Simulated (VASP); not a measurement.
Wanted: the native input for a VASP 6.6.1 run.

* Task: relaxation of cell and atoms
* Functional: r2SCAN
* Dispersion: rVV10
* Potentials or basis: VASP PAW PBE potentials, release 64 (Sn_d, S)
* Cutoff: 550 eV
* k mesh: 2 × 6 × 6
* Occupations: fermi-dirac, width 0.02 eV
* Spin: no spin polarisation
* Dipole correction: no
* Further INCAR settings: ALGO = Normal; EDIFF = 1e-07; IBRION = 2; EDIFFG = -0.005; NSW = 80; ISIF = 3

Crystal: SnS.

```
Sn S
1.0
    11.19242    0.00000    0.00000
     0.00000    4.00348    0.00000
     0.00000    0.00000    4.25538
Sn S
4 4
Direct
  0.11881 0.25000 0.10941
  0.38119 0.75000 0.60941
  0.61881 0.25000 0.39059
  0.88119 0.75000 0.89059
  0.85218 0.25000 0.47756
  0.64782 0.75000 0.97756
  0.35218 0.25000 0.02244
  0.14782 0.75000 0.52244
```

The input as run:

POSCAR

```
SnS
1.0
   11.1924200451      0.0000000000      0.0000000000
    0.0000000000      4.0034842498      0.0000000000
    0.0000000000      0.0000000000      4.2553827389
Sn S
4 4
Direct
    0.1188062245      0.2500000000      0.1094060694
    0.3811937755      0.7500000000      0.6094060694
    0.6188062245      0.2500000000      0.3905939306
    0.8811937755      0.7500000000      0.8905939306
    0.8521793281      0.2500000000      0.4775580052
    0.6478206719      0.7500000000      0.9775580052
    0.3521793281      0.2500000000      0.0224419948
    0.1478206719      0.7500000000      0.5224419948
```

INCAR.step1

```
PREC = Accurate
ENCUT = 550
ISMEAR = -1
SIGMA = 0.02
LREAL = False
LASPH = True
NELM = 120
GGA = PE
ALGO = Normal
EDIFF = 1E-5
LWAVE = True
LCHARG = False
GGA_COMPAT = False
IBRION = 2
ISIF = 3
EDIFFG = -0.005
NELMIN = 4
NSW = 100
KPAR = 4
```

INCAR.step2

```
PREC = Accurate
ENCUT = 550
EDIFF = 1E-7
ISMEAR = -1
SIGMA = 0.02
LREAL = False
LASPH = True
NELM = 120
ALGO = Normal
ISIF = 3
LWAVE = False
LCHARG = False
METAGGA = R2SCAN
LMIXTAU = True
LUSE_VDW = True
IVDW_NL = 2
BPARAM = 11.95
CPARAM = 0.0093
IBRION = 2
NSW = 80
EDIFFG = -0.005
ISTART = 1
GGA_COMPAT = False
NELMIN = 4
KPAR = 4
```

KPOINTS

```
Automatic mesh
0
Gamma
  2 6 6
```

Potentials or basis: VASP PAW PBE potentials, release 64 (Sn_d, S).

Command:

```sh
$ cat potpaw_PBE.64/Sn_d/POTCAR potpaw_PBE.64/S/POTCAR > POTCAR
$ cp INCAR.step1 INCAR
$ mpirun -np 4 vasp_std > vasp.out
$ cp INCAR.step2 INCAR
$ mpirun -np 4 vasp_std > vasp.out
```

Results of the run:

The relaxed volume is 24.62 Å³/atom. The relaxed cell is a = 11.233 Å, b = 3.966 Å, c = 4.422 Å, α = 90.00°, β = 90.00°, γ = 90.00° and the space group after relaxing (to 0.1 Å) is Pnma (No. 62). The energy gained by relaxing is 5.8 meV/atom, the ionic steps are 29 and the pressure after relaxing is 0.0 GPa. The largest force after relaxing is 0.003 eV/Å and the band gap on the k mesh is 1.05 eV (least direct gap 1.35 eV).

Caveat: the PAW data sets were made with another functional, which shifts forces and pressure a little; spin-orbit coupling is left out, which moves the levels of the heavy elements.

Run time: 100 min on 4 MPI ranks on AMD EPYC 9R45 96-Core Processor (Zen 5) (shared host), peak memory 0.85 GiB a rank.
